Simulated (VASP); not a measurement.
# Mg (Im-3m) in VASP: a series of runs

Mg is run at these levels: r2SCAN+rVV10; tasks: single point.

All numbers are computed with VASP 6.6.1; they aren't measurements. Logs are shortened: lines on timing, memory, paths and dates and some standing lists are left out, and cuts for length are marked.

### Step 1. The cell of the first run

The structure is cubic, space group Im-3m (No. 229). The conventional cell has a = 2.904 Å, b = 2.904 Å, c = 2.904 Å, α = 90.00°, β = 90.00°, γ = 90.00°. Within 3.3 Å of Mg (site symmetry m-3m) lie 14 Mg at 2.51 to 2.90 Å.

This isn't the form of Mg at room conditions, which is hcp.

### Step 2. Single point, r2SCAN+rVV10

POSCAR reads:

```
Mg
1.0
   -1.4519455780      1.4519455780      1.4519455780
    1.4519455780     -1.4519455780      1.4519455780
    1.4519455780      1.4519455780     -1.4519455780
Mg
1
Direct
    0.0000000000      0.0000000000      0.0000000000
```

INCAR.step1 reads:

```
PREC = Accurate ; ENCUT = 660
ISMEAR = 0 ; SIGMA = 0.1
LREAL = False ; LASPH = True
NELM = 120 ; NBANDS = 7
GGA = PE ; ALGO = Normal
EDIFF = 1E-5 ; LWAVE = True
LCHARG = False ; GGA_COMPAT = False
```

INCAR.step2 reads:

```
PREC = Accurate ; ENCUT = 660
EDIFF = 1E-6 ; ISMEAR = 0
SIGMA = 0.1 ; LREAL = False
LASPH = True ; NELM = 120
ALGO = Normal ; ISIF = 2
LWAVE = False ; LCHARG = False
METAGGA = R2SCAN ; LMIXTAU = True
LUSE_VDW = True ; IVDW_NL = 2
BPARAM = 11.95 ; CPARAM = 0.0093
NBANDS = 7 ; ISTART = 1
GGA_COMPAT = False
```

KPOINTS reads:

```
Automatic mesh
0
Gamma
  20 20 20
```

Potentials or basis: VASP PAW PBE potentials, release 64 (Mg).

Started as:

```bash
$ cat potpaw_PBE.64/Mg/POTCAR > POTCAR
$ cp INCAR.step1 INCAR
$ mpirun -np 1 vasp_std > vasp.out
$ cp INCAR.step2 INCAR
$ mpirun -np 1 vasp_std > vasp.out
```

OUTCAR:

```text
PREC = Accurate
   ENCUT = 660
   EDIFF = 1E-6
   ISMEAR = 0
   LREAL = False
   LASPH = True
   NELM = 120
   ISIF = 2
   METAGGA = R2SCAN
   IVDW_NL = 2
   BPARAM = 11.95
   ISTART = 1

 ion  position               nearest neighbor table
   1  0.000  0.000  0.000-

  LATTYP: Found a body centered cubic cell.
 ALAT       =     2.9038911560

  Lattice vectors:

 A1 = (  -1.4519455780,   1.4519455780,   1.4519455780)
 A2 = (   1.4519455780,  -1.4519455780,   1.4519455780)
 A3 = (   1.4519455780,   1.4519455780,  -1.4519455780)

Analysis of symmetry for initial positions (statically):
=====================================================================
 Subroutine PRICEL returns:
 Original cell was already a primitive cell.

 Routine SETGRP: Setting up the symmetry group for a
 body centered cubic supercell.

 Subroutine GETGRP returns: Found 48 space group operations
 (whereof 48 operations were pure point group operations)
 out of a pool of 48 trial point group operations.

The static configuration has the point symmetry O_h .

Analysis of symmetry for dynamics (positions and initial velocities):
=====================================================================
 Subroutine PRICEL returns:
 Original cell was already a primitive cell.

 Routine SETGRP: Setting up the symmetry group for a
 body centered cubic supercell.

 Subroutine GETGRP returns: Found 48 space group operations
 (whereof 48 operations were pure point group operations)
 out of a pool of 48 trial point group operations.

The dynamic configuration has the point symmetry O_h .

 Subroutine INISYM returns: Found 48 space group operations
 (whereof 48 operations are pure point group operations),
 and found     1 'primitive' translations

----------------------------------------------------------------------------------------

                                     Primitive cell

  volume of cell :      12.2437

  direct lattice vectors                    reciprocal lattice vectors
    -1.451945578  1.451945578  1.451945578     0.000000000  0.344365524  0.344365524
     1.451945578 -1.451945578  1.451945578     0.344365524  0.000000000  0.344365524
     1.451945578  1.451945578 -1.451945578     0.344365524  0.344365524  0.000000000

  length of vectors
     2.514843511  2.514843511  2.514843511     0.487006395  0.487006395  0.487006395

  position of ions in fractional coordinates (direct lattice)
     0.000000000  0.000000000  0.000000000

  ion indices of the primitive-cell ions
   primitive index   ion index
[... 76 lines left out ...]
   NSW    =      0    number of steps for IOM
   IBRION =     -1    ionic relax: 0-MD 1-quasi-New 2-CG
   NFREE  =      0    steps in history (QN), initial steepest desc. (CG)
   ISIF   =      2    stress and relaxation
   ISYM   =      2    0-nonsym 1-usesym 2-fastsym
   POTIM  = 0.5000    time-step for ionic-motion
   TEBEG  =    0.0;   TEEND  =   0.0 temperature during run
   PSTRESS=    0.0 pullay stress
   NELECT =       2.0000    total number of electrons
   NUPDOWN=      -1.0000    fix difference up-down
   EMIN   =  10.00;   EMAX   =-10.00  energy-range for DOS
   EFERMI =   0.00;   METHOD = LEGACY
   ISMEAR =     0;   SIGMA  =   0.10  broadening in eV -4-tet -1-fermi 0-gaus
   EFERMI_NEDOS =   21; number of points for ismear=-14 and -15
   IALGO  =     38    algorithm
   IMIX   =      4    mixing-type and parameters
     AMIX     =   0.40;   BMIX     =  1.00
     AMIX_MAG =   1.60;   BMIX_MAG =  1.00
  volume/ion in A,a.u.               =      12.24        82.62
  Fermi-wavevector in a.u.,A,eV,Ry     =   0.894914  1.691142 10.896505  0.800871
  Thomas-Fermi vector in A             =   2.017179
   LORBIT       =      0    0 simple, 1 ext, 2 COOP (PROOUT), +10 PAW based schemes
   METAGGA = R2SCAN    functional components
   LHFCALC =     F    Hartree Fock is set to
   AEXX    =    0.0000 exact exchange contribution
   IVDW_NL    =     2    kernel type
   BPARAM     =11.9500
   IVDW    =     0    specifies the selected vdW correction
   LEPSILON=     F    determine dielectric tensor
   LRPA    =     F    only Hartree local field effects (RPA)
 non-spin polarized calculation
 Gauss-broadening in eV      SIGMA  =   0.10
  energy-cutoff  :      660.00
  volume of cell :       12.24
 maximum number of plane-waves:       490
 NGX is ok and might be reduce to    24

 number of electron       2.0000000 magnetization

 Free energy of the ion-electron system (eV)
  ---------------------------------------------------
  ext. energy  EPLUGINS =         0.00000000
  ---------------------------------------------------
  free energy    TOTEN  =        -2.55355567 eV

  energy without entropy =       -2.55246722  energy(sigma->0) =       -2.55301144

 E-fermi :   7.0130     XC(G=0): -11.3771

 val. band max:        6.9868114197   @ k =  -0.3500  -0.3500   0.0500
 cond. band min:       7.1041158155   @ k =   0.2500   0.2500   0.2000
 fundamental gap:      0.1173043958
 Fermi energy:         7.0130214111

 k-point     1 :       0.0000    0.0000    0.0000
  band No.  band energies     occupation
      1      -3.6742      2.00000
      2      25.9767      0.00000
      3      25.9767      0.00000
      4      25.9767      0.00000
      5      28.9180      0.00000
      6      28.9180      0.00000
      7      30.5888      0.00000
[... 221 lines left out ...]
 k-point    24 :       0.2500    0.1000    0.0000
  band No.  band energies     occupation
      1      -0.0947      2.00000
      2      13.1474      0.00000
      3      17.9657      0.00000
      4      23.5148      0.00000
      5      25.1960      0.00000
      6      29.1147      0.00000
      7      32.8700      0.00000

 [... further k-points ...]

------------------------ aborting loop because EDIFF is reached ----------------------------------------

  FORCE on cell =-STRESS in cart. coord.  units (eV):
  Direction    XX          YY          ZZ          XY          YZ          ZX
  --------------------------------------------------------------------------------------
  -------------------------------------------------------------------------------------
  Total        5.7829795      5.7829795      5.7829795      0.0000000      0.0000000     -0.0000000
  in kB      756.7479044    756.7479044    756.7479044      0.0000000      0.0000000     -0.0000000
  external PRESSURE =     756.7479044 kB  Pullay stress =       0.0000000 kB

 VOLUME and BASIS-vectors are now :
 -----------------------------------------------------------------------------
  energy-cutoff  :      660.00
  volume of cell :       12.24
      direct lattice vectors                 reciprocal lattice vectors
    -1.451945578  1.451945578  1.451945578     0.000000000  0.344365524  0.344365524
     1.451945578 -1.451945578  1.451945578     0.344365524  0.000000000  0.344365524
     1.451945578  1.451945578 -1.451945578     0.344365524  0.344365524  0.000000000

 POSITION                                       TOTAL-FORCE (eV/Angst)
 -----------------------------------------------------------------------------------
      0.00000      0.00000      0.00000        -0.000000      0.000000      0.000000
 -----------------------------------------------------------------------------------
    total drift:                                0.000000     -0.000000     -0.000000

  FREE ENERGIE OF THE ION-ELECTRON SYSTEM (eV)
  ---------------------------------------------------
  free  energy   TOTEN  =        -2.5535556693 eV

  energy  without entropy=       -2.5524672187  energy(sigma->0) =       -2.55301144
```

OUTCAR.step1:

```text
PREC = Accurate
   ENCUT = 660
   ISMEAR = 0
   LREAL = False
   LASPH = True
   NELM = 120
[... 455 lines left out ...]

 POSITION                                       TOTAL-FORCE (eV/Angst)
 -----------------------------------------------------------------------------------
      0.00000      0.00000      0.00000        -0.000000     -0.000000     -0.000000
 -----------------------------------------------------------------------------------
    total drift:                                0.000000      0.000000      0.000000

  FREE ENERGIE OF THE ION-ELECTRON SYSTEM (eV)
  ---------------------------------------------------
  free  energy   TOTEN  =         0.0223293270 eV

  energy  without entropy=        0.0232429335  energy(sigma->0) =        0.02278613
```

OSZICAR.step1:

```text
N       E                     dE             d eps       ncg     rms          rms(c)
DAV:   1     0.140054562565E+01    0.14005E+01   -0.10840E+03  3724   0.259E+02
DAV:   2    -0.186123242091E-01   -0.14192E+01   -0.13597E+01  5110   0.176E+01
DAV:   3    -0.220181043276E-01   -0.34058E-02   -0.34048E-02  4333   0.103E+00
DAV:   4    -0.220223049922E-01   -0.42007E-05   -0.42013E-05  5117   0.252E-02
DAV:   5    -0.220223142423E-01   -0.92500E-08   -0.92736E-08  4333   0.827E-04    0.798E-01
DAV:   6     0.513281812501E-02    0.27155E-01   -0.55380E-04  4291   0.157E-01    0.509E-01
DAV:   7     0.221065765117E-01    0.16974E-01   -0.11283E-03  4032   0.247E-01    0.200E-02
DAV:   8     0.223087707775E-01    0.20219E-03   -0.28621E-05  4228   0.342E-02    0.626E-03
DAV:   9     0.223295421807E-01    0.20771E-04   -0.66078E-06  3955   0.153E-02    0.820E-04
DAV:  10     0.223293270071E-01   -0.21517E-06   -0.95541E-08  1862   0.194E-03
   1 F= 0.22329327E-01 E0= 0.22786130E-01  d E =-.913606E-03
```

It took 2.1 min on 1 thread of Intel Xeon 8481C, shared host; peak memory 0.24 GiB.

What came out:

| Property | Result |
| --- | --- |
| Free energy | -2.5536 eV |
| Pressure | 75.7 GPa |
| Band gap on the k mesh | zero (bands 1 and 2 overlap by 4.91 eV) |

Caveat: the cell stands under pressure; the PAW data sets were made with another functional, which shifts forces and pressure a little.

### Step 3. Single point, r2SCAN+rVV10

This run uses another cell than the first one, of 13.66 Å³/atom.

POSCAR reads:

```
Mg
1.0
   -1.5057483782      1.5057483782      1.5057483782
    1.5057483782     -1.5057483782      1.5057483782
    1.5057483782      1.5057483782     -1.5057483782
Mg
1
Direct
    0.0000000000      0.0000000000      0.0000000000
```

INCAR.step1 reads:

```
SYSTEM = Mg
PREC = Accurate
ENCUT = 660
ISMEAR = 0
SIGMA = 0.1
LREAL = .False.
LASPH = .True.
NELM = 120
NBANDS = 7
GGA = PE
ALGO = Normal
EDIFF = 1E-5
LWAVE = .True.
LCHARG = .False.
GGA_COMPAT = .False.
```

INCAR.step2 reads:

```
SYSTEM = Mg
PREC = Accurate
ENCUT = 660
EDIFF = 1E-6
ISMEAR = 0
SIGMA = 0.1
LREAL = .False.
LASPH = .True.
NELM = 120
ALGO = Normal
ISIF = 2
LWAVE = .False.
LCHARG = .False.
METAGGA = R2SCAN
LMIXTAU = .True.
LUSE_VDW = .True.
IVDW_NL = 2
BPARAM = 11.95
CPARAM = 0.0093
NBANDS = 7
ISTART = 1
GGA_COMPAT = .False.
```

KPOINTS reads:

```
regular mesh
0
Gamma
  20 20 20
  0 0 0
```

Potentials or basis: VASP PAW PBE potentials, release 64 (Mg).

Started as:

```bash
$ cat potpaw_PBE.64/Mg/POTCAR > POTCAR
$ cp INCAR.step1 INCAR
$ mpirun -np 1 vasp_std > vasp.out
$ cp INCAR.step2 INCAR
$ mpirun -np 1 vasp_std > vasp.out
```

Wall time 2.8 min (1 thread of Intel Xeon 8481C, shared host); peak memory 0.24 GiB.

Results (log left out):

| Property | Result |
| --- | --- |
| Free energy | -3.0998 eV |
| Pressure | 50.2 GPa |
| Band gap on the k mesh | zero (bands 1 and 2 overlap by 4.97 eV) |

Levels at points of the mesh, in eV from the Fermi level:
```tsv
k point	band 1	band 2	band 3	band 4
(0.00, 0.00, 0.00)	-10.07	17.97	17.97	17.97
(0.50, 0.00, 0.00)	-2.50	-0.91	11.19	14.88
(0.50, 0.50, 0.50)	4.06	4.06	6.19	6.19
```

Caveat: the cell stands under pressure; the PAW data sets were made with another functional, which shifts forces and pressure a little.

### Step 4. Single point, r2SCAN+rVV10

This run uses another cell than the first one, of 13.66 Å³/atom.

POSCAR is that of step 3.

INCAR.step1 reads:

```
ALGO = Normal ; EDIFF = 1E-5
ENCUT = 660 ; GGA = PE
GGA_COMPAT = False ; ISMEAR = 0
LASPH = True ; LCHARG = False
LREAL = False ; LWAVE = True
NBANDS = 7 ; NELM = 120
PREC = Accurate ; SIGMA = 0.1
```

INCAR.step2 reads:

```
ALGO = Normal ; BPARAM = 11.95
CPARAM = 0.0093 ; EDIFF = 1E-6
ENCUT = 660 ; GGA_COMPAT = False
ISIF = 2 ; ISMEAR = 0
ISTART = 1 ; IVDW_NL = 2
LASPH = True ; LCHARG = False
LMIXTAU = True ; LREAL = False
LUSE_VDW = True ; LWAVE = False
METAGGA = R2SCAN ; NBANDS = 7
NELM = 120 ; PREC = Accurate
SIGMA = 0.1
```

KPOINTS reads:

```
k-points
0
Gamma
  20 20 20
```

Started as:

```bash
$ cat potpaw_PBE.64/Mg/POTCAR > POTCAR
$ cp INCAR.step1 INCAR
$ mpirun -np 1 vasp_std > vasp.out
$ cp INCAR.step2 INCAR
$ mpirun -np 1 vasp_std > vasp.out
```

Wall time 62 s (1 thread of Intel Xeon 8481C, shared host); peak memory 0.24 GiB.

It converged, with:

```
Free energy            : -3.0998 eV
Pressure               : 50.2 GPa
Band gap on the k mesh : zero (bands 1 and 2 overlap by 4.97 eV)
```

Levels at points of the mesh, in eV from the Fermi level:
| k point | band 1 | band 2 | band 3 | band 4 | band 5 | band 6 |
| --- | --- | --- | --- | --- | --- | --- |
| (0.00, 0.00, 0.00) | -10.07 | 17.97 | 17.97 | 17.97 | 20.75 | 20.75 |
| (0.50, 0.00, 0.00) | -2.50 | -0.91 | 11.19 | 14.88 | 15.30 | 17.92 |
| (0.50, 0.50, 0.50) | 4.06 | 4.06 | 6.19 | 6.19 | 6.19 | 15.98 |

Caveat: the cell stands under pressure; the PAW data sets were made with another functional, which shifts forces and pressure a little.

The gap in the log of VASP goes by the Fermi energy; the results here count the filled bands.